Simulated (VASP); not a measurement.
Gd, 2 atoms in the cell. It takes space group P6_3/mmc (No. 194, hexagonal). Conventional cell: a = 3.640 Å, b = 3.640 Å, c = 5.911 Å, α = 90.00°, β = 90.00°, γ = 120.00°. Gd (site symmetry -6m2) has 12 Gd at 3.63 to 3.64 Å within 4.8 Å. 

```yaml
Program: VASP 6.6.1
Task: single point
Functional: r2SCAN
Potentials_or_basis: VASP PAW PBE potentials, release 64 (Gd)
Cutoff: 520 eV
k_mesh: 10 × 10 × 6
Occupations: methfessel-paxton, width 0.2 eV
Spin: collinear spin, ferromagnetic start
Starting_moments: "[7.588, 7.588] μB"
Dipole_correction: no
Further_INCAR_settings: ALGO = Normal; EDIFF = 1e-07; NBANDS = 29
```

Potentials or basis: VASP PAW PBE potentials, release 64 (Gd).

Run with:

```console
$ cat potpaw_PBE.64/Gd/POTCAR > POTCAR
$ cp INCAR.step1 INCAR
$ mpirun -np 1 vasp_std > vasp.out
$ cp INCAR.step2 INCAR
$ mpirun -np 1 vasp_std > vasp.out
```

Hardware: 1 thread of Intel Xeon 8259CL, with other jobs on the host.

Question: How long does it take, and how much memory?

Answer: Wall time 26 min on 1 thread of Intel Xeon 8259CL, on a shared host, peak memory 0.35 GiB. Counts: k points 56.
